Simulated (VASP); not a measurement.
**Hf: single point with LDA**

Hf:

```
CELL_PARAMETERS angstrom
5.48682 0.00000 0.00000
0.00000 5.48682 0.00000
0.00000 0.00000 5.48682
ATOMIC_POSITIONS crystal
Hf 0.00000 0.00000 0.00000
Hf 0.50000 0.50000 0.50000
Hf 0.25000 0.00000 0.50000
Hf 0.75000 0.00000 0.50000
Hf 0.50000 0.25000 0.00000
Hf 0.50000 0.75000 0.00000
Hf 0.00000 0.50000 0.25000
Hf 0.00000 0.50000 0.75000
```

```
Program                : VASP 6.6.1
Task                   : single point
Functional             : LDA
Potentials or basis    : VASP PAW LDA potentials, release 64 (Hf_pv)
Cutoff                 : 500 eV
k mesh                 : 5 × 5 × 5
Occupations            : fermi-dirac, width 0.1 eV
Spin                   : no spin polarisation
Dipole correction      : no
Further INCAR settings : ALGO = Normal; EDIFF = 1e-06; NBANDS = 50
```

- Pressure: 0.1 GPa
- Band gap on the k mesh: zero (bands 40 and 41 overlap by 0.57 eV)

Levels at points of the mesh, in eV from the Fermi level:
```
           k point  band 39  band 40  band 41  band 42  band 43  band 44
(0.00, 0.00, 0.00)    -0.45    -0.45    -0.45    -0.26     0.13     0.13
```

It took 73 s on 1 thread of Intel(R) Xeon(R) Processor (Emerald Rapids), with other jobs on the host, peak memory 0.22 GiB.

Caveat: spin-orbit coupling is left out, which moves the levels of the heavy elements.
